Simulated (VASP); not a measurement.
# C (Fd-3m) in VASP: a series of runs

Runs on C. Level: PBE. Tasks: single point.

All numbers are computed with VASP 6.6.1; they aren't measurements. Logs are shortened: lines on timing, memory, paths and dates and some standing lists are left out, and cuts for length are marked.

### 1 The cell of the first run

Symmetry: Fd-3m, No. 227, cubic system. The conventional cell has a = 3.536 Å, b = 3.536 Å, c = 3.536 Å, α = 90.00°, β = 90.00°, γ = 90.00°. Within 2.0 Å of C (site symmetry -43m) lie 4 C at 1.53 Å.

### 2 Single point, PBE (strained cell)

INCAR reads:

```
  PREC = Accurate
  ENCUT = 600
  EDIFF = 1E-6
  ISMEAR = 0
  SIGMA = 0.02
  LREAL = F
  LASPH = T
  NELM = 120
  ALGO = Normal
  ISIF = 2
  LWAVE = F
  LCHARG = F
  GGA = PE
  NBANDS = 11
  GGA_COMPAT = F
```

KPOINTS reads:

```
regular mesh
0
Gamma
  10 10 10
```

POSCAR reads:

```
C
1.0
    0.0000000000      1.7679449668      1.7679449668
    1.7679449668      0.0000000000      1.7679449668
    1.7679449668      1.7679449668      0.0000000000
C
2
Direct
    0.0000000000      0.0000000000      0.0000000000
    0.2500000000      0.2500000000      0.2500000000
```

Potentials or basis: VASP PAW PBE potentials, release 64 (C).

On the command line:

```bash
$ cat potpaw_PBE.64/C/POTCAR > POTCAR
$ mpirun -np 1 vasp_std > vasp.out
```

OUTCAR:

```text
PREC = Accurate
   ENCUT = 600
   EDIFF = 1E-6
   ISMEAR = 0
   LREAL = F
   LASPH = T
   NELM = 120
   ISIF = 2
   GGA = PE

 ion  position               nearest neighbor table
   1  0.000  0.000  0.000-   2 1.53   2 1.53   2 1.53   2 1.53
   2  0.250  0.250  0.250-   1 1.53   1 1.53   1 1.53   1 1.53

  LATTYP: Found a face centered cubic cell.
 ALAT       =     3.5358899336

  Lattice vectors:

 A1 = (   0.0000000000,   1.7679449668,   1.7679449668)
 A2 = (   1.7679449668,   0.0000000000,   1.7679449668)
 A3 = (   1.7679449668,   1.7679449668,   0.0000000000)

Analysis of symmetry for initial positions (statically):
=====================================================================
 Subroutine PRICEL returns:
 Original cell was already a primitive cell.

 Routine SETGRP: Setting up the symmetry group for a
 face centered cubic supercell.

 Subroutine GETGRP returns: Found 48 space group operations
 (whereof 24 operations were pure point group operations)
 out of a pool of 48 trial point group operations.

The static configuration has the point symmetry T_d .
 The point group associated with its full space group is O_h .

Analysis of symmetry for dynamics (positions and initial velocities):
=====================================================================
 Subroutine PRICEL returns:
 Original cell was already a primitive cell.

 Routine SETGRP: Setting up the symmetry group for a
 face centered cubic supercell.

 Subroutine GETGRP returns: Found 48 space group operations
 (whereof 24 operations were pure point group operations)
 out of a pool of 48 trial point group operations.

The dynamic configuration has the point symmetry T_d .
 The point group associated with its full space group is O_h .

 Subroutine INISYM returns: Found 48 space group operations
 (whereof 24 operations are pure point group operations),
 and found     1 'primitive' translations

----------------------------------------------------------------------------------------

                                     Primitive cell

  volume of cell :      11.0519

  direct lattice vectors                    reciprocal lattice vectors
     0.000000000  1.767944967  1.767944967    -0.282814233  0.282814233  0.282814233
     1.767944967  0.000000000  1.767944967     0.282814233 -0.282814233  0.282814233
     1.767944967  1.767944967  0.000000000     0.282814233  0.282814233 -0.282814233

  length of vectors
     2.500251750  2.500251750  2.500251750     0.489848621  0.489848621  0.489848621

  position of ions in fractional coordinates (direct lattice)
     0.000000000  0.000000000  0.000000000
     0.250000000  0.250000000  0.250000000

  ion indices of the primitive-cell ions
   primitive index   ion index
                 1           1
                 2           2

----------------------------------------------------------------------------------------

 KPOINTS: regular mesh

Automatic generation of k-mesh.
 Grid dimensions read from file:
 generate k-points for:   10   10   10

 Generating k-lattice:

  Cartesian coordinates                     Fractional coordinates (reciprocal lattice)
    -0.028281423  0.028281423  0.028281423     0.100000000  0.000000000  0.000000000
     0.028281423 -0.028281423  0.028281423     0.000000000  0.100000000  0.000000000
     0.028281423  0.028281423 -0.028281423     0.000000000  0.000000000  0.100000000

  Length of vectors
     0.048984862  0.048984862  0.048984862

  Shift w.r.t. Gamma in fractional coordinates (k-lattice)
     0.000000000  0.000000000  0.000000000

 Subroutine IBZKPT returns following result:
 ===========================================

 Found     47 irreducible k-points:

 Following reciprocal coordinates:
            Coordinates               Weight
  0.000000  0.000000  0.000000      1.000000
  0.100000  0.000000  0.000000      8.000000
  0.200000  0.000000  0.000000      8.000000
  0.300000  0.000000  0.000000      8.000000
  0.400000  0.000000  0.000000      8.000000
  0.500000  0.000000  0.000000      4.000000
[... 16 lines left out ...]
  0.300000  0.300000  0.000000      6.000000
  0.400000  0.300000  0.000000     24.000000
 [... further k-points ...]
   k-points           NKPTS =     47   k-points in BZ     NKDIM =     47   number of bands    NBANDS=     11
   number of dos      NEDOS =    301   number of ions     NIONS =      2
   total plane-waves  NPLWV =   8000
   dimension x,y,z NGX =    20 NGY =   20 NGZ =   20
   dimension x,y,z NGXF=    40 NGYF=   40 NGZF=   40
   ions per type =               2
   NGX,Y,Z   is equivalent  to a cutoff of  13.30, 13.30, 13.30 a.u.
   NGXF,Y,Z  is equivalent  to a cutoff of  26.60, 26.60, 26.60 a.u.
 SYSTEM =  unknown system
   PREC   = accura    normal or accurate (medium, high low for compatibility)
   ISTART =      0    job   : 0-new  1-cont  2-samecut
   ICHARG =      2    charge: 1-file 2-atom 10-const
   ISPIN  =      1    spin polarized calculation?
   LNONCOLLINEAR =      F non collinear calculations
   LSORBIT =      F    spin-orbit coupling
   LASPH  =      T    aspherical Exc in radial PAW
   ENCUT  =  600.0 eV  44.10 Ry    6.64 a.u.   4.99  4.99  4.99*2*pi/ulx,y,z
   NELM   =    120;   NELMIN=  2; NELMDL= -5     # of ELM steps
   EDIFF  = 0.1E-05   stopping-criterion for ELM
   LREAL  =      F    real-space projection
   EDIFFG = 0.1E-04   stopping-criterion for IOM
   NSW    =      0    number of steps for IOM
   IBRION =     -1    ionic relax: 0-MD 1-quasi-New 2-CG
   NFREE  =      0    steps in history (QN), initial steepest desc. (CG)
   ISIF   =      2    stress and relaxation
   ISYM   =      2    0-nonsym 1-usesym 2-fastsym
   POTIM  = 0.5000    time-step for ionic-motion
   TEBEG  =    0.0;   TEEND  =   0.0 temperature during run
   PSTRESS=    0.0 pullay stress
   NELECT =       8.0000    total number of electrons
   NUPDOWN=      -1.0000    fix difference up-down
   EMIN   =  10.00;   EMAX   =-10.00  energy-range for DOS
   EFERMI =   0.00;   METHOD = LEGACY
   ISMEAR =     0;   SIGMA  =   0.02  broadening in eV -4-tet -1-fermi 0-gaus
   EFERMI_NEDOS =   21; number of points for ismear=-14 and -15
   IALGO  =     38    algorithm
   IMIX   =      4    mixing-type and parameters
     AMIX     =   0.40;   BMIX     =  1.00
     AMIX_MAG =   1.60;   BMIX_MAG =  1.00
  volume/ion in A,a.u.               =       5.53        37.29
  Fermi-wavevector in a.u.,A,eV,Ry     =   1.469917  2.777740 29.397501  2.160655
  Thomas-Fermi vector in A             =   2.585236
   LORBIT       =      0    0 simple, 1 ext, 2 COOP (PROOUT), +10 PAW based schemes
   GGA     = PE    functional components
   LHFCALC =     F    Hartree Fock is set to
   AEXX    =    0.0000 exact exchange contribution
   IVDW    =     0    specifies the selected vdW correction
   LEPSILON=     F    determine dielectric tensor
   LRPA    =     F    only Hartree local field effects (RPA)
 non-spin polarized calculation
 Gauss-broadening in eV      SIGMA  =   0.02
  energy-cutoff  :      600.00
  volume of cell :       11.05
 maximum number of plane-waves:       377
   NGX =  9   NGY =  9   NGZ =  9

 number of electron       7.9999999 magnetization

 Free energy of the ion-electron system (eV)
  ---------------------------------------------------
  ext. energy  EPLUGINS =         0.00000000
  ---------------------------------------------------
  free energy    TOTEN  =       -18.17463510 eV

  energy without entropy =      -18.17463510  energy(sigma->0) =      -18.17463510

 E-fermi :  10.2999     XC(G=0): -13.3819

 val. band max:       10.1092405725   @ k =   0.0000   0.0000   0.0000
 cond. band min:      14.3350421022   @ k =   0.4000   0.4000   0.0000
 fundamental gap:      4.2258015298
 Fermi energy:        10.2999141405

 k-point     1 :       0.0000    0.0000    0.0000
  band No.  band energies     occupation
      1     -11.7208      2.00000
      2      10.1092      2.00000
      3      10.1092      2.00000
      4      10.1092      2.00000
      5      15.7713      0.00000
      6      15.7713      0.00000
      7      15.7713      0.00000
      8      24.0430      0.00000
      9      29.7412      0.00000
     10      36.9336      0.00000
     11      36.9336      0.00000

 k-point     2 :       0.1000    0.0000    0.0000
  band No.  band energies     occupation
      1     -11.4392      2.00000
      2       8.3988      2.00000
      3       9.6498      2.00000
      4       9.6498      2.00000
      5      16.3746      0.00000
      6      16.3746      0.00000
      7      16.7580      0.00000
      8      24.2507      0.00000
      9      30.1897      0.00000
     10      34.3505      0.00000
     11      34.3505      0.00000

 k-point     3 :       0.2000    0.0000    0.0000
  band No.  band energies     occupation
      1     -10.5987      2.00000
      2       5.1343      2.00000
      3       8.7512      2.00000
      4       8.7512      2.00000
      5      17.5321      0.00000
      6      17.5321      0.00000
      7      18.0494      0.00000
      8      24.8210      0.00000
      9      30.9587      0.00000
     10      32.8107      0.00000
     11      32.8107      0.00000
[... 267 lines left out ...]
 k-point    23 :       0.3000    0.3000    0.0000
  band No.  band energies     occupation
      1      -8.3893      2.00000
      2       3.9729      2.00000
      3       5.0960      2.00000
      4       5.0960      2.00000
      5      14.4058      0.00000
      6      18.9048      0.00000
      7      23.4827      0.00000
      8      23.4827      0.00000
      9      31.4470      0.00000
     10      33.3660      0.00000
     11      41.2183      0.00000

 k-point    24 :       0.4000    0.3000    0.0000
  band No.  band energies     occupation
      1      -7.0453      2.00000
      2       1.9563      2.00000
      3       3.9793      2.00000
      4       4.6146      2.00000
      5      14.9711      0.00000
      6      18.2290      0.00000
      7      24.4930      0.00000
      8      24.5736      0.00000
      9      32.3549      0.00000
     10      33.4146      0.00000
     11      41.2749      0.00000

 [... further k-points ...]

------------------------ aborting loop because EDIFF is reached ----------------------------------------

  FORCE on cell =-STRESS in cart. coord.  units (eV):
  Direction    XX          YY          ZZ          XY          YZ          ZX
  --------------------------------------------------------------------------------------
  -------------------------------------------------------------------------------------
  Total        0.9562536      0.9562536      0.9562536      0.0000000      0.0000000     -0.0000000
  in kB      138.6268839    138.6268839    138.6268839      0.0000000      0.0000000     -0.0000000
  external PRESSURE =     138.6268839 kB  Pullay stress =       0.0000000 kB

 VOLUME and BASIS-vectors are now :
 -----------------------------------------------------------------------------
  energy-cutoff  :      600.00
  volume of cell :       11.05
      direct lattice vectors                 reciprocal lattice vectors
     0.000000000  1.767944967  1.767944967    -0.282814233  0.282814233  0.282814233
     1.767944967  0.000000000  1.767944967     0.282814233 -0.282814233  0.282814233
     1.767944967  1.767944967  0.000000000     0.282814233  0.282814233 -0.282814233

 POSITION                                       TOTAL-FORCE (eV/Angst)
 -----------------------------------------------------------------------------------
      0.00000      0.00000      0.00000         0.000000      0.000000      0.000000
      0.88397      0.88397      0.88397        -0.000000     -0.000000     -0.000000
 -----------------------------------------------------------------------------------
    total drift:                                0.000000      0.000000      0.000000

  FREE ENERGIE OF THE ION-ELECTRON SYSTEM (eV)
  ---------------------------------------------------
  free  energy   TOTEN  =       -18.1746351047 eV

  energy  without entropy=      -18.1746351047  energy(sigma->0) =      -18.17463510
```

Wall time 5.4 s (1 thread of Intel Xeon 8481C, shared host); peak memory 0.12 GiB.

What came out:

- Free energy: -18.1746 eV
- Pressure: 13.9 GPa
- Band gap on the k mesh: 4.23 eV (least direct gap 5.66 eV)

Levels at points of the mesh, in eV from the valence-band top:
| k point | band 2 | band 3 | band 4 | band 5 | band 6 | band 7 |
| --- | --- | --- | --- | --- | --- | --- |
| (0.00, 0.00, 0.00) | 0.00 | 0.00 | 0.00 | 5.66 | 5.66 | 5.66 |
| (0.50, 0.00, 0.00) | -13.67 | -2.87 | -2.87 | 8.57 | 8.57 | 9.20 |
| (0.50, 0.50, 0.00) | -12.95 | -6.46 | -6.46 | 4.81 | 4.81 | 17.20 |

Caveat: the cell differs from its parent crystal (strained cell); the cell stands under pressure. A k mesh can miss the band edges.

### 3 Single point, PBE

INCAR reads:

```
SYSTEM = C
PREC = Accurate
ENCUT = 600
EDIFF = 1E-6
ISMEAR = 0
SIGMA = 0.01
LREAL = .FALSE.
LASPH = .TRUE.
NELM = 120
ALGO = Normal
ISIF = 2
LWAVE = .FALSE.
LCHARG = .TRUE.
GGA = PE
LELF = .TRUE.
LVHAR = .TRUE.
NBANDS = 11
GGA_COMPAT = .FALSE.
```

KPOINTS reads:

```
Automatic mesh
0
G
  10 10 10
  0 0 0
```

POSCAR is that of step 2.

Potentials or basis: VASP PAW PBE potentials, release 64 (C).

On the command line:

```bash
$ cat potpaw_PBE.64/C/POTCAR > POTCAR
$ mpirun -np 1 vasp_std > vasp.out
```

Wall time 5 s (1 thread of Intel Xeon 8481C, shared host); peak memory 0.12 GiB.

The run converged. Its results:

```yaml
Free_energy: -18.1746 eV
Pressure: 13.9 GPa
Band_gap_on_the_k_mesh: 4.23 eV (least direct gap 5.66 eV)
```

Levels at points of the mesh, in eV from the valence-band top:
```tsv
k point	band 1	band 2	band 3	band 4	band 5	band 6	band 7	band 8	band 9
(0.00, 0.00, 0.00)	-21.83	0.00	0.00	0.00	5.66	5.66	5.66	13.93	19.63
(0.50, 0.00, 0.00)	-15.90	-13.67	-2.87	-2.87	8.57	8.57	9.20	15.94	22.27
(0.50, 0.50, 0.00)	-12.95	-12.95	-6.46	-6.46	4.81	4.81	17.20	17.20	23.72
```

Caveat: the cell stands under pressure.
